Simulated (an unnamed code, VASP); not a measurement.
# GaN in VASP and in the unnamed code

```
CELL_PARAMETERS angstrom
3.18355 0.00000 0.00000
-1.59178 2.75704 0.00000
0.00000 0.00000 21.40000
ATOMIC_POSITIONS crystal
Ga 0.33333 0.66667 0.64711
N 0.00000 0.00000 0.64812
```

Alike in both runs: task single point; functional PBEsol; dispersion D4; k mesh 12 × 12 × 1; occupations gaussian, width 0.04 eV; no spin polarisation.

```csv
,VASP,unnamed code
version,VASP 6.6.1,unnamed code
potentials or method,"VASP PAW PBE potentials, release 64 (Ga_d, N), cutoff 520 eV","scalar-relativistic, plane waves, PAW"
valence electrons in the cell,18,18
```

VASP gave:

| Quantity | Value |
| --- | --- |
| gap on the k mesh at the Fermi level (eV) | 2.33 |
| least direct gap on the mesh (eV) | 2.59 |
| rms of the force components (eV/Å) | 0.048 |

Problem. What did the unnamed code give for the same quantities?

Solution. gap on the k mesh at the Fermi level (eV): 2.33; least direct gap on the mesh (eV): 2.57; rms of the force components (eV/Å): 0.047.

VASP's potentials were made for PBE, not for PBEsol, and the unnamed code warns of the same on its side. Atom by atom the forces differ by 0.002 eV/Å (rms over components).

Run times:

|  | VASP | unnamed code |
| --- | --- | --- |
| wall time | not given | 3.6 s |
| run on | 1 core | 2 threads |
| processor | Intel Xeon 6975P-C | Intel Xeon Platinum 8488C (Sapphire Rapids) |
| launch command | `mpirun -np 1 vasp_std > vasp.out` | `dft run input.yaml --threads 2 --pin off --max-ram 5120MiB --backend cpu --events-out ev --progress --plain --runs-dir out` |

Each time is that of a single run on a host shared with other jobs, which can slow it. A time includes anything else that the run computed. The unnamed code was a development build. These times show the scale of the cost.
